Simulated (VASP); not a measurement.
## MnS: single point with PBE

Crystal: MnS.

```
CELL_PARAMETERS angstrom
0.00000 2.61225 2.61225
2.61225 0.00000 2.61225
2.61225 2.61225 0.00000
ATOMIC_POSITIONS crystal
Mn 0.00000 0.00000 0.00000
S 0.50000 0.50000 0.50000
```

```
Program                : VASP 6.6.1
Task                   : single point
Functional             : PBE
Potentials or basis    : VASP PAW PBE potentials, release 64 (Mn_pv, S)
Cutoff                 : 500 eV
k mesh                 : 12 × 12 × 12
Occupations            : gaussian, width 0.05 eV
Spin                   : collinear spin, ferromagnetic start
Starting moments       : [5.0, 0.0] μB
Dipole correction      : no
Further INCAR settings : ALGO = Normal; EDIFF = 1e-06; NBANDS = 20
```

| Property | Result |
| --- | --- |
| Pressure | -2.9 GPa |
| Net moment | 4.77 μB per cell |
| Site moments | Mn +4.30; S +0.12 μB |
| Valence electrons inside the program's atomic spheres | Mn 11.30; S 3.73 |

Levels at points of the mesh, in eV from the Fermi level:
Spin up:
| k point | band 9 | band 10 | band 11 | band 12 | band 13 | band 14 | band 15 | band 16 |
| --- | --- | --- | --- | --- | --- | --- | --- | --- |
| (0.00, 0.00, 0.00) | -3.29 | -1.85 | -1.85 | -1.85 | 1.65 | 8.58 | 8.58 | 8.58 |
| (0.50, 0.00, 0.00) | -2.89 | -2.51 | 0.36 | 0.36 | 2.82 | 5.38 | 5.38 | 8.38 |
| (0.50, 0.50, 0.00) | -3.05 | -2.76 | -2.76 | -2.29 | 0.83 | 5.45 | 10.07 | 11.84 |
Spin down:
```
           k point  band 3  band 4  band 5  band 6  band 7  band 8  band 9  band 10  band 11  band 12
(0.00, 0.00, 0.00)  -46.15  -14.20   -1.62   -1.62   -1.62    0.35    0.35     0.35     0.38     0.38
(0.50, 0.00, 0.00)  -46.15  -12.95   -6.29   -3.30   -3.30    1.29    1.29     1.48     3.16     3.16
(0.50, 0.50, 0.00)  -46.15  -12.79   -5.48   -3.12   -3.12   -0.74    0.80     1.53     1.53     1.63
```

Run time: 69 s on 1 thread of Intel(R) Xeon(R) Processor (Emerald Rapids), on a shared host, peak memory 0.22 GiB.

Caveat: a cell with one magnetic atom can't hold antiferromagnetic order, which such compounds often take; semilocal functionals often make such compounds metallic where correlation or magnetic order opens a gap, which also shifts bond lengths. With open d or f shells a metallic result of PBE can be an artefact of self-interaction; +U or a hybrid may open a gap.
